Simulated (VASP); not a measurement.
# SiGe (P6_3mc) in VASP: single point with r2SCAN

Aim: the single point of SiGe with r2SCAN.

Program: VASP 6.6.1. These are calculated values, not measurements. Logs are shortened: lines on timing, memory, paths and dates and some standing lists are left out, and cuts for length are marked.

### 1 The cell of the first run

Symmetry: P6_3mc, No. 186, hexagonal system. The conventional cell has a = 3.906 Å, b = 3.906 Å, c = 6.449 Å, α = 90.00°, β = 90.00°, γ = 120.00°. Within 3.2 Å of Si (site symmetry 3m) lie 4 Ge at 2.40 to 2.41 Å. Within 3.2 Å of Ge (site symmetry 3m) lie 4 Si at 2.40 to 2.41 Å.

### 2 Single point, r2SCAN

POSCAR reads:

```
SiGe
1.0
    3.9058496216     -0.0000000001      0.0000000000
   -1.9529248108      3.3825649957      0.0000000000
    0.0000000000      0.0000000000      6.4492240634
Si Ge
2 2
Direct
    0.3333333333      0.6666666667      0.5004020308
    0.6666666667      0.3333333333      1.0004020308
    0.3333333333      0.6666666667      0.8745979692
    0.6666666667      0.3333333333      0.3745979692
```

INCAR.step1 reads:

```
PREC = Accurate
ENCUT = 520
ISMEAR = 0
SIGMA = 0.02
LREAL = F
LASPH = T
NELM = 80
NBANDS = 26
GGA = PE
ALGO = Normal
EDIFF = 1E-4
LWAVE = T
LCHARG = F
```

INCAR.step2 reads:

```
PREC = Accurate
ENCUT = 520
EDIFF = 1E-6
ISMEAR = 0
SIGMA = 0.02
LREAL = F
LASPH = T
NELM = 80
ALGO = Normal
ISIF = 2
LWAVE = F
LCHARG = T
METAGGA = R2SCAN
LMIXTAU = T
LELF = T
LVHAR = T
NBANDS = 26
ISTART = 1
```

KPOINTS reads:

```
regular mesh
0
Gamma
  12 12 4
```

Potentials or basis: VASP PAW PBE potentials, release 64 (Si, Ge_d).

Run with:

```
cat potpaw_PBE.64/Si/POTCAR potpaw_PBE.64/Ge_d/POTCAR > POTCAR
cp INCAR.step1 INCAR
mpirun -np 1 vasp_std > vasp.out
cp INCAR.step2 INCAR
mpirun -np 1 vasp_std > vasp.out
```

OUTCAR:

```text
PREC = Accurate
   ENCUT = 520
   EDIFF = 1E-6
   ISMEAR = 0
   LREAL = F
   LASPH = T
   NELM = 80
   ISIF = 2
   METAGGA = R2SCAN
   ISTART = 1

 ion  position               nearest neighbor table
   1  0.333  0.667  0.500-   4 2.40   4 2.40   4 2.40   3 2.41
   2  0.667  0.333  0.000-   3 2.40   3 2.40   3 2.40   4 2.41
   3  0.333  0.667  0.875-   2 2.40   2 2.40   2 2.40   1 2.41
   4  0.667  0.333  0.375-   1 2.40   1 2.40   1 2.40   2 2.41

  LATTYP: Found a hexagonal cell.
 ALAT       =     3.9058496216
 C/A-ratio  =     1.6511706000

  Lattice vectors:

 A1 = (   3.9058496216,  -0.0000000001,   0.0000000000)
 A2 = (  -1.9529248108,   3.3825649957,   0.0000000000)
 A3 = (   0.0000000000,   0.0000000000,   6.4492240634)

Analysis of symmetry for initial positions (statically):
=====================================================================
 Subroutine PRICEL returns:
 Original cell was already a primitive cell.

 Routine SETGRP: Setting up the symmetry group for a
 hexagonal supercell.

 Subroutine GETGRP returns: Found 12 space group operations
 (whereof  6 operations were pure point group operations)
 out of a pool of 24 trial point group operations.

The static configuration has the point symmetry C_3v.
 The point group associated with its full space group is C_6v.

Analysis of symmetry for dynamics (positions and initial velocities):
=====================================================================
 Subroutine PRICEL returns:
 Original cell was already a primitive cell.

 Routine SETGRP: Setting up the symmetry group for a
 hexagonal supercell.

 Subroutine GETGRP returns: Found 12 space group operations
 (whereof  6 operations were pure point group operations)
 out of a pool of 24 trial point group operations.

The dynamic configuration has the point symmetry C_3v.
 The point group associated with its full space group is C_6v.

 Subroutine INISYM returns: Found 12 space group operations
 (whereof  6 operations are pure point group operations),
 and found     1 'primitive' translations

----------------------------------------------------------------------------------------

                                     Primitive cell

  volume of cell :      85.2058

  direct lattice vectors                    reciprocal lattice vectors
     3.905849622 -0.000000000  0.000000000     0.256026242  0.147816820  0.000000000
    -1.952924811  3.382564996  0.000000000     0.000000000  0.295633639  0.000000000
     0.000000000  0.000000000  6.449224063     0.000000000  0.000000000  0.155057413

  length of vectors
     3.905849622  3.905849622  6.449224063     0.295633639  0.295633639  0.155057413

  position of ions in fractional coordinates (direct lattice)
     0.333333333  0.666666667  0.500402031
     0.666666667  0.333333333  0.000402031
     0.333333333  0.666666667  0.874597969
     0.666666667  0.333333333  0.374597969

  ion indices of the primitive-cell ions
   primitive index   ion index
                 1           1
                 2           2
                 3           3
                 4           4

----------------------------------------------------------------------------------------

 KPOINTS: regular mesh

Automatic generation of k-mesh.
 Grid dimensions read from file:
 generate k-points for:   12   12    4

 Generating k-lattice:

  Cartesian coordinates                     Fractional coordinates (reciprocal lattice)
     0.021335520  0.012318068  0.000000000     0.083333333  0.000000000  0.000000000
     0.000000000  0.024636137  0.000000000    -0.000000000  0.083333333  0.000000000
     0.000000000  0.000000000  0.038764353     0.000000000  0.000000000  0.250000000

  Length of vectors
     0.024636137  0.024636137  0.038764353

  Shift w.r.t. Gamma in fractional coordinates (k-lattice)
     0.000000000  0.000000000  0.000000000

 Subroutine IBZKPT returns following result:
 ===========================================

 Found     57 irreducible k-points:

 Following reciprocal coordinates:
            Coordinates               Weight
  0.000000  0.000000  0.000000      1.000000
  0.083333  0.000000  0.000000      6.000000
  0.166667 -0.000000  0.000000      6.000000
  0.250000 -0.000000  0.000000      6.000000
  0.333333  0.000000  0.000000      6.000000
  0.416667 -0.000000  0.000000      6.000000
[... 16 lines left out ...]
  0.250000 -0.000000  0.250000     12.000000
  0.333333  0.000000  0.250000     12.000000
 [... further k-points ...]
   k-points           NKPTS =     57   k-points in BZ     NKDIM =     57   number of bands    NBANDS=     26
   number of dos      NEDOS =    301   number of ions     NIONS =      4
   total plane-waves  NPLWV =  43200
   dimension x,y,z NGX =    30 NGY =   30 NGZ =   48
   dimension x,y,z NGXF=    60 NGYF=   60 NGZF=   96
   ions per type =               2   2
   NGX,Y,Z   is equivalent  to a cutoff of  12.77, 12.77, 12.37 a.u.
   NGXF,Y,Z  is equivalent  to a cutoff of  25.54, 25.54, 24.75 a.u.
 SYSTEM =  unknown system
   PREC   = accura    normal or accurate (medium, high low for compatibility)
   ISTART =      1    job   : 0-new  1-cont  2-samecut
   ICHARG =      0    charge: 1-file 2-atom 10-const
   ISPIN  =      1    spin polarized calculation?
   LNONCOLLINEAR =      F non collinear calculations
   LSORBIT =      F    spin-orbit coupling
   LASPH  =      T    aspherical Exc in radial PAW
   ENCUT  =  520.0 eV  38.22 Ry    6.18 a.u.   7.26  7.26 11.99*2*pi/ulx,y,z
   NELM   =     80;   NELMIN=  2; NELMDL=  0     # of ELM steps
   EDIFF  = 0.1E-05   stopping-criterion for ELM
   LREAL  =      F    real-space projection
   EDIFFG = 0.1E-04   stopping-criterion for IOM
   NSW    =      0    number of steps for IOM
   IBRION =     -1    ionic relax: 0-MD 1-quasi-New 2-CG
   NFREE  =      0    steps in history (QN), initial steepest desc. (CG)
   ISIF   =      2    stress and relaxation
   ISYM   =      2    0-nonsym 1-usesym 2-fastsym
   POTIM  = 0.5000    time-step for ionic-motion
   TEBEG  =    0.0;   TEEND  =   0.0 temperature during run
   PSTRESS=    0.0 pullay stress
   NELECT =      36.0000    total number of electrons
   NUPDOWN=      -1.0000    fix difference up-down
   EMIN   =  10.00;   EMAX   =-10.00  energy-range for DOS
   EFERMI =   0.00;   METHOD = LEGACY
   ISMEAR =     0;   SIGMA  =   0.02  broadening in eV -4-tet -1-fermi 0-gaus
   EFERMI_NEDOS =   21; number of points for ismear=-14 and -15
   IALGO  =     38    algorithm
   IMIX   =      4    mixing-type and parameters
     AMIX     =   0.40;   BMIX     =  1.00
     AMIX_MAG =   1.60;   BMIX_MAG =  1.00
  volume/ion in A,a.u.               =      21.30       143.75
  Fermi-wavevector in a.u.,A,eV,Ry     =   1.228436  2.321408 20.531948  1.509056
  Thomas-Fermi vector in A             =   2.363362
   LORBIT       =      0    0 simple, 1 ext, 2 COOP (PROOUT), +10 PAW based schemes
   METAGGA = R2SCAN    functional components
   LHFCALC =     F    Hartree Fock is set to
   AEXX    =    0.0000 exact exchange contribution
   IVDW    =     0    specifies the selected vdW correction
   LEPSILON=     F    determine dielectric tensor
   LRPA    =     F    only Hartree local field effects (RPA)
 non-spin polarized calculation
 Gauss-broadening in eV      SIGMA  =   0.02
  energy-cutoff  :      520.00
  volume of cell :       85.21
 maximum number of plane-waves:      2316
 NGX is ok and might be reduce to    30
   NGX = 15   NGY = 15   NGZ = 23

 number of electron      35.9999968 magnetization

 Free energy of the ion-electron system (eV)
  ---------------------------------------------------
  ext. energy  EPLUGINS =         0.00000000
  ---------------------------------------------------
  free energy    TOTEN  =       -45.17586939 eV

  energy without entropy =      -45.17586939  energy(sigma->0) =      -45.17586939

 E-fermi :   5.6624     XC(G=0): -10.3737

 val. band max:        5.4713446448   @ k =   0.0000   0.0000   0.0000
 cond. band min:       6.1303819865   @ k =   0.5000  -0.0000   0.0000
 fundamental gap:      0.6590373417
 Fermi energy:         5.6623730706

 k-point     1 :       0.0000    0.0000    0.0000
  band No.  band energies     occupation
      1     -19.7523      2.00000
      2     -19.7523      2.00000
      3     -19.7490      2.00000
      4     -19.7490      2.00000
      5     -19.7458      2.00000
      6     -19.7458      2.00000
[... 18 lines left out ...]
     25      10.0550      0.00000
     26      12.4329      0.00000

 k-point     2 :       0.0833    0.0000    0.0000
  band No.  band energies     occupation
      1     -19.7524      2.00000
      2     -19.7519      2.00000
      3     -19.7492      2.00000
      4     -19.7486      2.00000
      5     -19.7456      2.00000
      6     -19.7453      2.00000
[... 18 lines left out ...]
     25      10.3855      0.00000
     26      11.8565      0.00000

 k-point     3 :       0.1667   -0.0000    0.0000
  band No.  band energies     occupation
      1     -19.7530      2.00000
      2     -19.7508      2.00000
      3     -19.7494      2.00000
      4     -19.7475      2.00000
      5     -19.7446      2.00000
      6     -19.7440      2.00000
[... 18 lines left out ...]
     25      11.1003      0.00000
     26      11.2505      0.00000

 k-point     4 :       0.2500   -0.0000    0.0000
  band No.  band energies     occupation
      1     -19.7542      2.00000
      2     -19.7503      2.00000
      3     -19.7490      2.00000
      4     -19.7461      2.00000
      5     -19.7431      2.00000
      6     -19.7422      2.00000
[... 18 lines left out ...]
     25      12.4264      0.00000
     26      12.5278      0.00000
[... 496 lines left out ...]
      1     -19.7529      2.00000
      2     -19.7517      2.00000
      3     -19.7482      2.00000
      4     -19.7470      2.00000
      5     -19.7452      2.00000
      6     -19.7445      2.00000
[... 18 lines left out ...]
     25      10.7872      0.00000
     26      12.0419      0.00000

 k-point    23 :       0.2500   -0.0000    0.2500
  band No.  band energies     occupation
      1     -19.7539      2.00000
      2     -19.7518      2.00000
      3     -19.7472      2.00000
      4     -19.7455      2.00000
      5     -19.7437      2.00000
      6     -19.7427      2.00000
[... 18 lines left out ...]
     25      11.8993      0.00000
     26      12.1047      0.00000

 k-point    24 :       0.3333    0.0000    0.2500
  band No.  band energies     occupation
      1     -19.7551      2.00000
      2     -19.7524      2.00000
      3     -19.7460      2.00000
      4     -19.7442      2.00000
      5     -19.7421      2.00000
      6     -19.7411      2.00000
[... 18 lines left out ...]
     25      13.0230      0.00000
     26      13.2158      0.00000

 [... further k-points ...]

------------------------ aborting loop because EDIFF is reached ----------------------------------------

  FORCE on cell =-STRESS in cart. coord.  units (eV):
  Direction    XX          YY          ZZ          XY          YZ          ZX
  --------------------------------------------------------------------------------------
  -------------------------------------------------------------------------------------
  Total       -0.0609523     -0.0609523      0.0269967      0.0000000      0.0000000      0.0000000
  in kB       -1.1461244     -1.1461244      0.5076362      0.0000000      0.0000000      0.0000000
  external PRESSURE =      -0.5948709 kB  Pullay stress =       0.0000000 kB

 VOLUME and BASIS-vectors are now :
 -----------------------------------------------------------------------------
  energy-cutoff  :      520.00
  volume of cell :       85.21
      direct lattice vectors                 reciprocal lattice vectors
     3.905849622 -0.000000000  0.000000000     0.256026242  0.147816820  0.000000000
    -1.952924811  3.382564996  0.000000000     0.000000000  0.295633639  0.000000000
     0.000000000  0.000000000  6.449224063     0.000000000  0.000000000  0.155057413

 POSITION                                       TOTAL-FORCE (eV/Angst)
 -----------------------------------------------------------------------------------
     -0.00000      2.25504      3.22720         0.000000     -0.000000      0.014643
      1.95292      1.12752      0.00259        -0.000000      0.000000      0.014643
     -0.00000      2.25504      5.64048        -0.000000     -0.000000     -0.014643
      1.95292      1.12752      2.41587        -0.000000      0.000000     -0.014643
 -----------------------------------------------------------------------------------
    total drift:                                0.000000      0.000000     -0.019154

  FREE ENERGIE OF THE ION-ELECTRON SYSTEM (eV)
  ---------------------------------------------------
  free  energy   TOTEN  =       -45.1758693909 eV

  energy  without entropy=      -45.1758693909  energy(sigma->0) =      -45.17586939
```

It took 5.5 min on 1 thread of Intel Xeon Platinum 8259CL at 2.50GHz (Skylake/Cascade Lake), shared host; peak memory 0.27 GiB.

What came out:

```
Free energy            : -45.1759 eV
Pressure               : -0.1 GPa
Largest force          : 0.015 eV/Å
Band gap on the k mesh : 0.66 eV (least direct gap 0.77 eV)
```

Forces in eV/Å, atoms in the order of the input:
```
Si   0.000  0.000  0.015
Si   0.000  0.000  0.015
Ge   0.000  0.000 -0.015
Ge   0.000  0.000 -0.015
```

Caveat: semilocal functionals underestimate gaps, and a narrow one can read as zero; the PAW data sets were made with another functional, which shifts forces and pressure a little.
